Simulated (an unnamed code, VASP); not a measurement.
**MoSe2: VASP beside the unnamed code**

```
Mo Se
1.0
     3.24825    0.00000    0.00000
    -1.62412    2.81306    0.00000
     0.00000    0.00000   12.74206
Mo Se
2 4
Direct
  0.66667 0.33333 0.75000
  0.33333 0.66667 0.25000
  0.33333 0.66667 0.88008
  0.66667 0.33333 0.38008
  0.33333 0.66667 0.61992
  0.66667 0.33333 0.11992
```

Alike in both runs: functional LDA; k mesh 15 × 15 × 4; occupations gaussian, width 0.02 eV; no spin polarisation.

The unnamed code relaxed the structure, and its values are those at the end. VASP's run is a single point on that final structure, the one shown.

|  | VASP | unnamed code |
| --- | --- | --- |
| version | VASP 6.6.1 | unnamed code |
| potentials or method | VASP PAW LDA potentials, release 64 (Mo_sv, Se) | scalar-relativistic, plane waves, PAW |
| plane-wave cutoff (eV) | 500 | 420 |
| valence electrons in the cell | 52 | 92 |

|  | VASP | unnamed code | unnamed code less VASP |
| --- | --- | --- | --- |
| gap on the k mesh at the Fermi level (eV) | 0.74 | 0.75 | +0.010 |
| least direct gap on the mesh (eV) | 1.52 | 1.52 | -0.002 |
| pressure (GPa) | 0.6 | 0.0 | -0.58 |
| rms of the force components (eV/Å) | 0.036 | 0.000 | -0.0357 |

LDA's correlation is that of Perdew and Zunger in VASP and of Perdew and Wang (1992) in the unnamed code. VASP's potentials hold 52 valence electrons a cell and the unnamed code's 92, so a difference there can come from the potentials and not from the codes.

How long it took:

- unnamed code: 9.1 s of wall time on 4 threads of an Intel Xeon 6975P-C (Granite Rapids), started by `dft run input.yaml --threads 4 --pin off --max-ram 12288MiB --backend cpu --events-out ev --progress --plain --runs-dir out`.

Each run was timed once on a host shared with other jobs, which can slow it. The unnamed code's time covers its whole relaxation, of 2 steps. The unnamed code was a development build.
